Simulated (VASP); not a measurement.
# Ca (P6/mmm) in VASP: single point with PBE

Aim: the single point of Ca with PBE.

All numbers are computed with VASP 6.6.1; they aren't measurements. Logs are shortened: lines on timing, memory, paths and dates and some standing lists are left out, and cuts for length are marked.

### Step 1. The cell of the first run

The structure is hexagonal, space group P6/mmm (No. 191). The conventional cell has a = 3.756 Å, b = 3.756 Å, c = 3.502 Å, α = 90.00°, β = 90.00°, γ = 120.00°. Ca (site symmetry 6/mmm) has 8 Ca at 3.50 to 3.76 Å within 4.6 Å.

The cell was generated, and may not be a known phase.

### Step 2. Single point, PBE

File INCAR:

```
SYSTEM = Ca
ALGO = Normal ; EDIFF = 1E-6
ENCUT = 500 ; GGA = PE
GGA_COMPAT = .FALSE. ; ISIF = 2
ISMEAR = 0 ; LASPH = .TRUE.
LCHARG = .FALSE. ; LREAL = .FALSE.
LWAVE = .FALSE. ; NBANDS = 11
NELM = 120 ; PREC = Accurate
SIGMA = 0.1
```

File KPOINTS:

```
k-points
0
G
  18 18 16
  0 0 0
```

File POSCAR:

```
Ca
1.0
    3.7556980653      0.0000000000      0.0000000000
   -1.8778490327      3.2525299335      0.0000000000
    0.0000000000      0.0000000000      3.5024444242
Ca
1
Direct
    0.0000000000      0.0000000000      0.0000000000
```

Potentials or basis: VASP PAW PBE potentials, release 64 (Ca_sv).

Command:

```bash
cat potpaw_PBE.64/Ca_sv/POTCAR > POTCAR
mpirun -np 1 vasp_std > vasp.out
```

OUTCAR:

```text
SYSTEM = Ca
   EDIFF = 1E-6
   ENCUT = 500
   GGA = PE
   ISIF = 2
   ISMEAR = 0
   LASPH = .TRUE.
   LREAL = .FALSE.
   NELM = 120
   PREC = Accurate

 ion  position               nearest neighbor table
   1  0.000  0.000  0.000-

  LATTYP: Found a hexagonal cell.
 ALAT       =     3.7556980653
 C/A-ratio  =     0.9325681573

  Lattice vectors:

 A1 = (   3.7556980653,   0.0000000000,   0.0000000000)
 A2 = (  -1.8778490327,   3.2525299335,   0.0000000000)
 A3 = (   0.0000000000,   0.0000000000,   3.5024444242)

Analysis of symmetry for initial positions (statically):
=====================================================================
 Subroutine PRICEL returns:
 Original cell was already a primitive cell.

 Routine SETGRP: Setting up the symmetry group for a
 hexagonal supercell.

 Subroutine GETGRP returns: Found 24 space group operations
 (whereof 24 operations were pure point group operations)
 out of a pool of 24 trial point group operations.

The static configuration has the point symmetry D_6h.

Analysis of symmetry for dynamics (positions and initial velocities):
=====================================================================
 Subroutine PRICEL returns:
 Original cell was already a primitive cell.

 Routine SETGRP: Setting up the symmetry group for a
 hexagonal supercell.

 Subroutine GETGRP returns: Found 24 space group operations
 (whereof 24 operations were pure point group operations)
 out of a pool of 24 trial point group operations.

The dynamic configuration has the point symmetry D_6h.

 Subroutine INISYM returns: Found 24 space group operations
 (whereof 24 operations are pure point group operations),
 and found     1 'primitive' translations

----------------------------------------------------------------------------------------

                                     Primitive cell

  volume of cell :      42.7842

  direct lattice vectors                    reciprocal lattice vectors
     3.755698065  0.000000000  0.000000000     0.266262086  0.153726487  0.000000000
    -1.877849033  3.252529933  0.000000000     0.000000000  0.307452974  0.000000000
     0.000000000  0.000000000  3.502444424     0.000000000  0.000000000  0.285514880

  length of vectors
     3.755698065  3.755698065  3.502444424     0.307452974  0.307452974  0.285514880

  position of ions in fractional coordinates (direct lattice)
     0.000000000  0.000000000  0.000000000
[... 81 lines left out ...]
   NFREE  =      0    steps in history (QN), initial steepest desc. (CG)
   ISIF   =      2    stress and relaxation
   ISYM   =      2    0-nonsym 1-usesym 2-fastsym
   POTIM  = 0.5000    time-step for ionic-motion
   TEBEG  =    0.0;   TEEND  =   0.0 temperature during run
   PSTRESS=    0.0 pullay stress
   NELECT =      10.0000    total number of electrons
   NUPDOWN=      -1.0000    fix difference up-down
   EMIN   =  10.00;   EMAX   =-10.00  energy-range for DOS
   EFERMI =   0.00;   METHOD = LEGACY
   ISMEAR =     0;   SIGMA  =   0.10  broadening in eV -4-tet -1-fermi 0-gaus
   EFERMI_NEDOS =   21; number of points for ismear=-14 and -15
   IALGO  =     38    algorithm
   IMIX   =      4    mixing-type and parameters
     AMIX     =   0.40;   BMIX     =  1.00
     AMIX_MAG =   1.60;   BMIX_MAG =  1.00
  volume/ion in A,a.u.               =      42.78       288.72
  Fermi-wavevector in a.u.,A,eV,Ry     =   1.008433  1.905662 13.836272  1.016937
  Thomas-Fermi vector in A             =   2.141300
   LORBIT       =      0    0 simple, 1 ext, 2 COOP (PROOUT), +10 PAW based schemes
   GGA     = PE    functional components
   LHFCALC =     F    Hartree Fock is set to
   AEXX    =    0.0000 exact exchange contribution
   IVDW    =     0    specifies the selected vdW correction
   LEPSILON=     F    determine dielectric tensor
   LRPA    =     F    only Hartree local field effects (RPA)
 non-spin polarized calculation
 Gauss-broadening in eV      SIGMA  =   0.10
  energy-cutoff  :      500.00
  volume of cell :       42.78
 maximum number of plane-waves:      1117
 NGX is ok and might be reduce to    28

 number of electron      10.0000002 magnetization

 Free energy of the ion-electron system (eV)
  ---------------------------------------------------
  ext. energy  EPLUGINS =         0.00000000
  ---------------------------------------------------
  free energy    TOTEN  =        -1.70302426 eV

  energy without entropy =       -1.69612478  energy(sigma->0) =       -1.69957452

 E-fermi :   1.8317     XC(G=0):  -7.6814

 val. band max:        1.8253594339   @ k =   0.3333   0.1667   0.5000
 cond. band min:       1.8382733663   @ k =   0.3889   0.2222   0.1875
 fundamental gap:      0.0129139324
 Fermi energy:         1.8317246356

 k-point     1 :       0.0000    0.0000    0.0000
  band No.  band energies     occupation
      1     -40.2822      2.00000
      2     -21.1902      2.00000
      3     -21.1902      2.00000
      4     -21.1715      2.00000
      5      -2.0639      2.00000
      6       2.7820      0.00000
      7       4.1366      0.00000
      8       4.1366      0.00000
      9       6.0049      0.00000
     10       6.0049      0.00000
     11      10.4024      0.00000
[... 309 lines left out ...]
 k-point    24 :       0.3889    0.1111    0.0000
  band No.  band energies     occupation
      1     -40.2667      2.00000
      2     -21.3390      2.00000
      3     -21.2383      2.00000
      4     -21.1549      2.00000
      5       0.7552      2.00000
      6       1.9221      0.20142
      7       2.9543      0.00000
      8       4.9506      0.00000
      9       5.7027      0.00000
     10       6.0372      0.00000
     11       6.9494      0.00000

 [... further k-points ...]

------------------------ aborting loop because EDIFF is reached ----------------------------------------

  FORCE on cell =-STRESS in cart. coord.  units (eV):
  Direction    XX          YY          ZZ          XY          YZ          ZX
  --------------------------------------------------------------------------------------
  -------------------------------------------------------------------------------------
  Total       -0.0003709     -0.0003709     -0.0017580      0.0000000      0.0000000      0.0000000
  in kB       -0.0138887     -0.0138887     -0.0658351      0.0000000      0.0000000      0.0000000
  external PRESSURE =      -0.0312042 kB  Pullay stress =       0.0000000 kB

 VOLUME and BASIS-vectors are now :
 -----------------------------------------------------------------------------
  energy-cutoff  :      500.00
  volume of cell :       42.78
      direct lattice vectors                 reciprocal lattice vectors
     3.755698065  0.000000000  0.000000000     0.266262086  0.153726487  0.000000000
    -1.877849033  3.252529933  0.000000000     0.000000000  0.307452974  0.000000000
     0.000000000  0.000000000  3.502444424     0.000000000  0.000000000  0.285514880

 POSITION                                       TOTAL-FORCE (eV/Angst)
 -----------------------------------------------------------------------------------
      0.00000      0.00000      0.00000         0.000000      0.000000      0.000000
 -----------------------------------------------------------------------------------
    total drift:                               -0.000000     -0.000000     -0.000000

  FREE ENERGIE OF THE ION-ELECTRON SYSTEM (eV)
  ---------------------------------------------------
  free  energy   TOTEN  =        -1.7030242566 eV

  energy  without entropy=       -1.6961247771  energy(sigma->0) =       -1.69957452
```

It took 1.7 min on 1 thread of Intel Xeon 8481C, shared host; peak memory 0.27 GiB.

Results:

- Free energy: -1.7030 eV
- Pressure: 0.0 GPa
- Band gap on the k mesh: zero (bands 5 and 6 overlap by 1.19 eV)
